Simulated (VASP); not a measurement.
# ClCs: relaxation of the atoms with PBE

System: ClCs, in a box.

```
Cl Cs
1.0
     9.00000    0.00000    0.00000
     0.00000    9.00000    0.00000
     0.00000    0.00000   12.00000
Cl Cs
1 1
Direct
  0.51888 0.52945 0.37696
  0.50587 0.51278 0.61965
```

This cell differs from its parent crystal: atoms moved at random.

```yaml
Program: VASP 6.6.1
Task: relaxation of the atoms
Functional: PBE
Potentials_or_basis: VASP PAW PBE potentials, release 64 (Cl, Cs_sv)
Cutoff: 340 eV
k_mesh: 1 × 1 × 1
Occupations: gaussian, width 0.03 eV
Spin: no spin polarisation
Tolerance_level: standard
Purpose: geometry
Further_INCAR_settings: ALGO = Normal; EDIFF = 1e-06; NELMDL = -8; IBRION = 2; EDIFFG = -0.01; NSW = 120; ISIF = 0
```

| Property | Result |
| --- | --- |
| Largest force after relaxing | 0.007 eV/Å |
| Gap between the frontier levels | 3.17 eV |

Forces in eV/Å, atoms in the order of the input:
```
Cl   0.004  0.005  0.000
Cs  -0.004 -0.005  0.000
```

Final structure:
```yaml
crystal:
  lattice:
    - [9.00000, 0.00000, 0.00000]
    - [0.00000, 9.00000, 0.00000]
    - [0.00000, 0.00000, 12.00000]
  atoms:
    - { symbol: Cl, position: [0.51888, 0.52945, 0.37696] }
    - { symbol: Cs, position: [0.50587, 0.51278, 0.61965] }
```

Levels at points of the mesh, in eV from the valence-band top:
```tsv
k point	band 4	band 5	band 6	band 7	band 8	band 9	band 10	band 11	band 12
(0.00, 0.00, 0.00)	-8.46	-8.14	-0.09	0.00	0.00	3.17	4.67	4.68	4.94
```

Wall time 31 s on 1 thread of Intel(R) Xeon(R) Platinum 8259CL CPU @ 2.50GHz (Skylake/Cascade Lake), with other jobs on the host, peak memory 0.44 GiB.

Caveat: the cell differs from its parent crystal (atoms moved at random); the relaxation stopped at its first step, so nothing moved; spin-orbit coupling is left out, which moves the levels of the heavy elements.
